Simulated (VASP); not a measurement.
**EuO (rocksalt type): single point with PBE**

The system is EuO (rocksalt type).

```
Eu O
1.0
     0.00000    2.57187    2.57187
     2.57187    0.00000    2.57187
     2.57187    2.57187    0.00000
Eu O
1 1
Direct
  0.00000 0.00000 0.00000
  0.50000 0.50000 0.50000
```

* Program: VASP 6.6.1
* Task: single point
* Functional: PBE
* Potentials or basis: VASP PAW PBE potentials, release 64 (Eu, O)
* Cutoff: 600 eV
* k mesh: 14 × 14 × 14
* Occupations: fermi-dirac, width 0.05 eV
* Spin: collinear spin, ferromagnetic start
* Starting moments: [7.0, 0.0] μB
* Dipole correction: no
* Further INCAR settings: ALGO = Normal; EDIFF = 1e-06; NBANDS = 22

```
Pressure                                              : -4.3 GPa
Band gap on the k mesh                                : zero (filled and empty bands overlap)
Net moment                                            : 6.97 μB per cell
Site moments                                          : Eu +6.59; O -0.10 μB
Valence electrons inside the program's atomic spheres : Eu 14.80; O 4.94
```

Levels at points of the mesh, in eV from the Fermi level:
Spin up:
| k point | band 13 | band 14 | band 15 | band 16 | band 17 | band 18 |
| --- | --- | --- | --- | --- | --- | --- |
| (0.00, 0.00, 0.00) | -0.28 | 0.02 | 0.02 | 0.02 | 1.59 | 1.59 |
| (0.50, 0.00, 0.00) | -0.32 | -0.31 | -0.27 | 2.20 | 4.31 | 4.31 |
| (0.50, 0.50, 0.00) | -0.40 | -0.33 | -0.08 | -0.08 | 3.36 | 5.68 |
Spin down:
```tsv
k point	band 5	band 6	band 7	band 8	band 9	band 10	band 11	band 12
(0.00, 0.00, 0.00)	-17.66	-3.82	-3.82	-3.82	0.63	2.70	2.70	2.70
(0.50, 0.00, 0.00)	-16.45	-5.81	-4.88	-4.88	3.01	3.65	4.11	4.11
(0.50, 0.50, 0.00)	-18.08	-3.87	-3.78	-3.78	-0.26	4.13	4.23	4.32
```

It took 4.2 min on 1 thread of Oxide Virtual Turin-like Processor, with other jobs on the host, peak memory 0.29 GiB.

Caveat: the cell stands under tension; spin-orbit coupling is left out, which moves the levels of the heavy elements; a cell with one magnetic atom can't hold antiferromagnetic order, which such compounds often take; semilocal functionals describe open f shells poorly, which spoils levels, moments and volumes. With open d or f shells a metallic result of PBE can be an artefact of self-interaction; +U or a hybrid may open a gap.
